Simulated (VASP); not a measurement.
Wanted: the native input for a VASP 6.6.1 run.

```
Task                   : single point
Functional             : PBE
Potentials or basis    : VASP PAW PBE potentials, release 64 (Ru_pv, Li_sv)
Cutoff                 : 650 eV
k mesh                 : 4 × 3 × 4
Occupations            : gaussian, width 0.15 eV
Spin                   : no spin polarisation
Dipole correction      : no
Further INCAR settings : ALGO = Normal; EDIFF = 1e-06; NBANDS = 98
```

The structure of LiRu12 (a cell with a defect) lies in POSCAR:

```
LiRu12
1.0
    5.4000000000      0.0000000000      0.0000000000
   -4.0500000000      7.0148060000      0.0000000000
    0.0000000000      0.0000000000      4.2768000000
Ru Li
12 1
Direct
   -0.0403146492      0.0001315788     -0.0008920221
    0.1405052074      0.2225659555      0.5099130191
    0.0003834821      0.3297508156      0.0107566405
    0.1630330052      0.5642783279      0.5019855967
    0.0602896204      0.7279130741      0.0193247288
    0.1653283618      0.9058143589      0.5117099233
    0.5080482982      0.0171873606      0.0015207632
    0.6593702172      0.2321588081      0.5031013842
    0.4189200574      0.2935701999      0.0173994575
    0.6574914973      0.5630884161      0.4805953049
    0.4974370462      0.6673121110     -0.0055651422
    0.6458486180      0.8889996388      0.5025946970
    0.7933745206      0.4787151633      0.9293614385
```

These files were run (other wordings do the same):

INCAR

```
SYSTEM = LiRu12
PREC = Accurate ; ENCUT = 650
EDIFF = 1E-6 ; ISMEAR = 0
SIGMA = 0.15 ; LREAL = .FALSE.
LASPH = .TRUE. ; NELM = 120
ALGO = Normal ; ISIF = 2
LWAVE = .FALSE. ; LCHARG = .FALSE.
GGA = PE ; NBANDS = 98
GGA_COMPAT = .FALSE.
```

KPOINTS

```
regular mesh
0
G
  4 3 4
  0 0 0
```

Potentials or basis: VASP PAW PBE potentials, release 64 (Ru_pv, Li_sv).

Command:

```sh
$ cat potpaw_PBE.64/Ru_pv/POTCAR potpaw_PBE.64/Li_sv/POTCAR > POTCAR
$ mpirun -np 1 vasp_std > vasp.out
```

Results of the run:

```
Pressure               : 29.6 GPa
Largest force          : 1.168 eV/Å
Band gap on the k mesh : zero (an odd number of electrons rules out a gap without spin polarisation)
```

Caveat: the k points lie up to 0.37 Å⁻¹ apart, too coarse for converged energies and pressures of a metal; atoms lie so close that the PAW spheres overlap strongly, which falsifies energies and pressures.

Wall time 22 min on 1 thread of Intel(R) Xeon(R) 6975P-C (Granite Rapids) (shared host), peak memory 0.57 GiB.
